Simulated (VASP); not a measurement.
Set up this calculation in VASP 6.6.1, as the native input.

```yaml
Task: relaxation of cell and atoms
Functional: PBE
Potentials_or_basis: VASP PAW PBE potentials, release 64 (Sn_d, H, Br)
Cutoff: 500 eV
k_mesh: 3 × 3 × 2
Occupations: gaussian, width 0.15 eV
Spin: no spin polarisation
Dipole_correction: no
Further_INCAR_settings: ALGO = Normal; EDIFF = 1e-07; IBRION = 2; EDIFFG = -0.08; NSW = 36; ISIF = 3
```

The structure of Sn2H3Br lies in POSCAR:

```
Sn2H3Br
1.0
    4.2000000000      0.0000000000      0.0000000000
   -2.1000000000      3.6373067000      0.0000000000
    0.0000000000      0.0000000000      7.0700000000
Sn H Br
2 3 1
Direct
    0.6666666700      0.3333333300      0.7300000000
    0.3333333300      0.6666666700      0.2700000000
    0.6666666700      0.3333333300      0.3900000000
    0.3333333300      0.6666666700      0.6100000000
    0.0000000000      0.0000000000      0.5000000000
    0.0000000000      0.0000000000      0.0000000000
```

One way to write it, as run:

INCAR

```
PREC = Accurate
ENCUT = 500
EDIFF = 1E-7
ISMEAR = 0
SIGMA = 0.15
LREAL = F
LASPH = T
NELM = 120
ALGO = Normal
ISIF = 3
LWAVE = F
LCHARG = F
GGA = PE
IBRION = 2
NSW = 36
EDIFFG = -0.08
GGA_COMPAT = F
NELMIN = 4
```

KPOINTS

```
regular mesh
0
Gamma
  3 3 2
```

Potentials or basis: VASP PAW PBE potentials, release 64 (Sn_d, H, Br).

Run with:

```console
$ cat potpaw_PBE.64/Sn_d/POTCAR potpaw_PBE.64/H/POTCAR potpaw_PBE.64/Br/POTCAR > POTCAR
$ mpirun -np 1 vasp_std > vasp.out
```

Results of the run:

```json
{"Relaxed volume": "17.05 Å³/atom", "Relaxed cell": "a = 4.112 Å, b = 4.112 Å, c = 6.985 Å, α = 90.00°, β = 90.00°, γ = 120.00°", "Space group after relaxing (to 0.1 Å)": "P-3m1 (No. 164)", "Energy gained by relaxing": "182.4 meV/atom", "Ionic steps": "5", "Pressure after relaxing": "0.4 GPa", "Largest force after relaxing": "0.039 eV/Å", "Band gap on the k mesh": "zero (bands 19 and 20 overlap by 0.77 eV)"}
```

Caveat: the k points lie up to 0.59 Å⁻¹ apart in the final cell, too coarse for converged energies and pressures of a metal; spin-orbit coupling is left out, which moves the levels of the heavy elements; the relaxation stopped at a loose force limit of 0.08 eV/Å, so its end isn't a converged minimum.

It took 86 s on 1 thread of Intel Xeon 8481C, with other jobs on the host, peak memory 0.23 GiB.
